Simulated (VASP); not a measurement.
SiSO, a slab with vacuum:

```xyz
3
Lattice="2.9345 0.0000 0.0000 -1.4672 2.5413 0.0000 0.0000 0.0000 28.7492" Properties=species:S:1:pos:R:3 pbc="T T T"
Si    0.0000    1.6942    9.1555
O     1.4672    0.8471   10.1701
S     1.4672    0.8471    7.6744
```

Base run:

| Quantity | Value |
| --- | --- |
| Program | VASP 6.6.1 |
| Functional | PBE |
| Potentials or basis | VASP PAW PBE potentials, release 64 (Si, O, S) |
| Cutoff | 520 eV |
| k mesh | 12 × 12 × 1 |
| Occupations | fermi-dirac, width 0.02 eV |
| Spin | no spin polarisation |

Its results: band gap on the k mesh zero (filled and empty bands touch); largest force 0.513 eV/Å.

The run is repeated on the same cell with these changes: functional from PBE to r2SCAN. What comes out?

Band gap on the k mesh 0.21 eV, direct; largest force 0.067 eV/Å.

r2SCAN gives the wider gap, since meta-GGAs in the generalised Kohn-Sham scheme recover part of the derivative discontinuity.

Caveats: the PAW data sets were made with another functional, which shifts forces and pressure a little (some runs).

A k mesh can miss the band edges.

Wall time of the runs with 3 atoms in the input: PBE single point, 79 s; r2SCAN single point, 3.6 min. They ran on one MPI rank of Intel Xeon Platinum 8488C (Sapphire Rapids). Launch command: `mpirun -np 1 vasp_std > vasp.out`. The times give a sense of scale, and aren't a controlled comparison. The hosts were shared with other jobs, which can slow a run.
